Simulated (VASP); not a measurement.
Wanted: the native input for a VASP 6.6.1 run.

* Task: single point
* Functional: PBEsol
* Potentials or basis: VASP PAW PBE potentials, release 64 (Te, Mo_sv)
* Cutoff: 500 eV
* k mesh: 12 × 12 × 4
* Occupations: gaussian, width 0.1 eV
* Spin: no spin polarisation
* Dipole correction: no
* Further INCAR settings: ALGO = Normal; EDIFF = 1e-06; NBANDS = 35

The structure of Te2Mo lies in POSCAR:

```
Te2Mo
1.0
    3.4941648906      0.0000000000      0.0000000000
   -1.7470824453      3.0260355603      0.0000000000
    0.0000000000      0.0000000000     14.0025004308
Te Mo
4 2
Direct
    0.3333333333      0.6666666667      0.6210737876
    0.6666666667      0.3333333333      0.1210737876
    0.3333333333      0.6666666667      0.8789262124
    0.6666666667      0.3333333333      0.3789262124
    0.3333333333      0.6666666667      0.2500000000
    0.6666666667      0.3333333333      0.7500000000
```

One way to write it, as run:

INCAR

```
PREC     = Accurate       # precision mode
ENCUT    = 500            # plane-wave cutoff, eV
EDIFF    = 1E-6           # SCF threshold, eV
ISMEAR   = 0              # smearing method
SIGMA    = 0.1            # smearing width, eV
LREAL    = F              # projectors in reciprocal space
LASPH    = T              # aspherical terms in the spheres
NELM     = 120            # most SCF steps
ALGO     = Normal         # electronic algorithm
ISIF     = 2              # what is computed and relaxed
LWAVE    = F              # write WAVECAR
LCHARG   = T              # write CHGCAR
GGA      = PS             # functional
LELF     = T              # ELF
LVHAR    = T            
NBANDS   = 35             # bands
GGA_COMPAT= F
```

KPOINTS

```
regular mesh
0
Gamma
  12 12 4
```

Potentials or basis: VASP PAW PBE potentials, release 64 (Te, Mo_sv).

The run is started by

```console
$ cat potpaw_PBE.64/Te/POTCAR potpaw_PBE.64/Mo_sv/POTCAR > POTCAR
$ mpirun -np 1 vasp_std > vasp.out
```

It gave:

* Pressure: 0.1 GPa
* Largest force: 0.030 eV/Å
* Band gap on the k mesh: 0.76 eV (least direct gap 1.09 eV)

Caveat: the PAW data sets were made with another functional, which shifts forces and pressure a little; spin-orbit coupling is left out, which moves the levels of the heavy elements; this functional lacks dispersion, which binds layers or chains, so the pressure and a relaxed spacing across them are unreliable.

Run time: 9.5 min on 1 thread of Oxide Virtual Turin-like Processor, on a shared host, peak memory 0.39 GiB.
